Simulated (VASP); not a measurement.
# KSnH3 (P6_3/mmc) in VASP: a series of runs, part 2 of 2

VASP 6.6.1. Earlier steps stand in the parts before.

### 3 Single point, r2SCAN+rVV10

This run uses another cell than the first one, of 17.03 Å³/atom.

Input file POSCAR:

```
KSnH3
1.0
    5.5045557060      0.0000000000      0.0000000000
   -2.7522778530      4.7670850779      0.0000000000
    0.0000000000      0.0000000000      6.4913212729
K Sn H
2 2 6
Direct
    0.6666666667      0.3333333333      0.2500000000
    0.3333333333      0.6666666667      0.7500000000
    0.0000000000      0.0000000000      0.5000000000
    0.0000000000      0.0000000000      0.0000000000
    0.2808987429      0.1404493714      0.7500000000
    0.7191012571      0.8595506286      0.2500000000
    0.8595506286      0.1404493714      0.7500000000
    0.1404493714      0.8595506286      0.2500000000
    0.8595506286      0.7191012571      0.7500000000
    0.1404493714      0.2808987429      0.2500000000
```

Input file INCAR.step1:

```
ALGO = Normal
EDIFF = 1E-4
ENCUT = 520
GGA = PE
ISMEAR = -1
LASPH = T
LCHARG = F
LREAL = F
LWAVE = T
NBANDS = 37
NELM = 60
PREC = Accurate
SIGMA = 0.03
```

Input file INCAR.step2:

```
ALGO = Normal
BPARAM = 11.95
CPARAM = 0.0093
EDIFF = 1E-6
ENCUT = 520
ISIF = 2
ISMEAR = -1
ISTART = 1
IVDW_NL = 2
LASPH = T
LCHARG = T
LELF = T
LMIXTAU = T
LREAL = F
LUSE_VDW = T
LVHAR = T
LWAVE = F
METAGGA = R2SCAN
NBANDS = 37
NELM = 60
PREC = Accurate
SIGMA = 0.03
```

Input file KPOINTS:

```
k-points
0
Gamma
  6 6 4
```

Potentials or basis: VASP PAW PBE potentials, release 64 (K_sv, Sn_d, H).

Launch:

```console
> cat potpaw_PBE.64/K_sv/POTCAR potpaw_PBE.64/Sn_d/POTCAR potpaw_PBE.64/H/POTCAR > POTCAR
> cp INCAR.step1 INCAR
> mpirun -np 1 vasp_std > vasp.out
> cp INCAR.step2 INCAR
> mpirun -np 1 vasp_std > vasp.out
```

OUTCAR:

```text
BPARAM = 11.95
   EDIFF = 1E-6
   ENCUT = 520
   ISIF = 2
   ISMEAR = -1
   ISTART = 1
   IVDW_NL = 2
   LASPH = T
   LREAL = F
   METAGGA = R2SCAN
   NELM = 60
   PREC = Accurate

 ion  position               nearest neighbor table
   1  0.667  0.333  0.250-   3 3.57   4 3.57   3 3.57   4 3.57   3 3.57   4 3.57
   2  0.333  0.667  0.750-   3 3.57   4 3.57   3 3.57   4 3.57   3 3.57   4 3.57
   3  0.000  0.000  0.500-   7 2.10   8 2.10   9 2.10  10 2.10   5 2.10   6 2.10   4 3.25   4 3.25
                             1 3.57   2 3.57   2 3.57   1 3.57   1 3.57   2 3.57
   4  0.000  0.000  0.000-   7 2.10   8 2.10   9 2.10  10 2.10   5 2.10   6 2.10   3 3.25   3 3.25
                             1 3.57   2 3.57   2 3.57   1 3.57   1 3.57   2 3.57
   5  0.281  0.140  0.750-   3 2.10   4 2.10
   6  0.719  0.860  0.250-   3 2.10   4 2.10
   7  0.860  0.140  0.750-   3 2.10   4 2.10
   8  0.140  0.860  0.250-   3 2.10   4 2.10
   9  0.860  0.719  0.750-   3 2.10   4 2.10
  10  0.140  0.281  0.250-   3 2.10   4 2.10

[... 208 lines left out ...]
  band No.  band energies     occupation
      1     -29.7476      2.00000
      2     -29.7408      2.00000
      3     -19.7289      2.00000
      4     -19.6552      2.00000
      5     -19.6552      2.00000
      6     -19.5430      2.00000
[... 829 lines left out ...]
     36       8.3561      0.00000
     37       9.4660      0.00000

------------------------ aborting loop because EDIFF is reached ----------------------------------------

  FORCE on cell =-STRESS in cart. coord.  units (eV):
  Direction    XX          YY          ZZ          XY          YZ          ZX
  --------------------------------------------------------------------------------------
  -------------------------------------------------------------------------------------
  Total       -0.0260586     -0.0260586      0.0078315      0.0000000      0.0000000      0.0000000
  in kB       -0.2451052     -0.2451052      0.0736628      0.0000000      0.0000000      0.0000000
  external PRESSURE =      -0.1388492 kB  Pullay stress =       0.0000000 kB

 VOLUME and BASIS-vectors are now :
 -----------------------------------------------------------------------------
  energy-cutoff  :      520.00
  volume of cell :      170.34
      direct lattice vectors                 reciprocal lattice vectors
     5.504555706  0.000000000  0.000000000     0.181667705  0.104885898  0.000000000
    -2.752277853  4.767085078  0.000000000     0.000000000  0.209771796  0.000000000
     0.000000000  0.000000000  6.491321273     0.000000000  0.000000000  0.154051842

 POSITION                                       TOTAL-FORCE (eV/Angst)
 -----------------------------------------------------------------------------------
      2.75228      1.58903      1.62283        -0.000000      0.000000      0.000000
     -0.00000      3.17806      4.86849         0.000000      0.000000     -0.000000
      0.00000      0.00000      3.24566         0.000000      0.000000      0.000000
      0.00000      0.00000      0.00000         0.000000      0.000000      0.000000
      1.15967      0.66953      4.86849         0.003795      0.002191      0.000000
      1.59261      4.09755      1.62283        -0.003795     -0.002191     -0.000000
      4.34489      0.66953      4.86849        -0.003795      0.002191      0.000000
     -1.59261      4.09755      1.62283         0.003795     -0.002191     -0.000000
      2.75228      3.42802      4.86849        -0.000000     -0.004382     -0.000000
     -0.00000      1.33907      1.62283         0.000000      0.004382      0.000000
 -----------------------------------------------------------------------------------
    total drift:                               -0.000000      0.000000      0.000000

  FREE ENERGIE OF THE ION-ELECTRON SYSTEM (eV)
  ---------------------------------------------------
  free  energy   TOTEN  =       -78.4926887893 eV

  energy  without entropy=      -78.4861612564  energy(sigma->0) =      -78.48942502
```

OUTCAR.step1:

```text
EDIFF = 1E-4
   ENCUT = 520
   GGA = PE
   ISMEAR = -1
   LASPH = T
[... 1090 lines left out ...]
      4.34489      0.66953      4.86849        -0.050279      0.029029     -0.000000
     -1.59261      4.09755      1.62283         0.050279     -0.029029     -0.000000
      2.75228      3.42802      4.86849         0.000000     -0.058057     -0.000000
     -0.00000      1.33907      1.62283        -0.000000      0.058057      0.000000
 -----------------------------------------------------------------------------------
    total drift:                               -0.000000      0.000000      0.000000

  FREE ENERGIE OF THE ION-ELECTRON SYSTEM (eV)
  ---------------------------------------------------
  free  energy   TOTEN  =       -27.5989013530 eV

  energy  without entropy=      -27.5916847521  energy(sigma->0) =      -27.59529305
```

Wall time 8.4 min (1 thread of AMD EPYC 7R13 (Zen 3), shared host); peak memory 0.65 GiB.

What came out:

- Free energy: -78.4927 eV
- Pressure: 0.0 GPa
- Largest force: 0.004 eV/Å
- Band gap on the k mesh: zero (bands 26 and 27 overlap by 0.99 eV)

Forces on the atoms (eV/Å):
```
K    0.000  0.000  0.000
K    0.000  0.000  0.000
Sn   0.000  0.000  0.000
Sn   0.000  0.000  0.000
H    0.004  0.002  0.000
H   -0.004 -0.002  0.000
H   -0.004  0.002  0.000
H    0.004 -0.002  0.000
H    0.000 -0.004  0.000
H    0.000  0.004  0.000
```

Caveat: the PAW data sets were made with another functional, which shifts forces and pressure a little; spin-orbit coupling is left out, which moves the levels of the heavy elements.
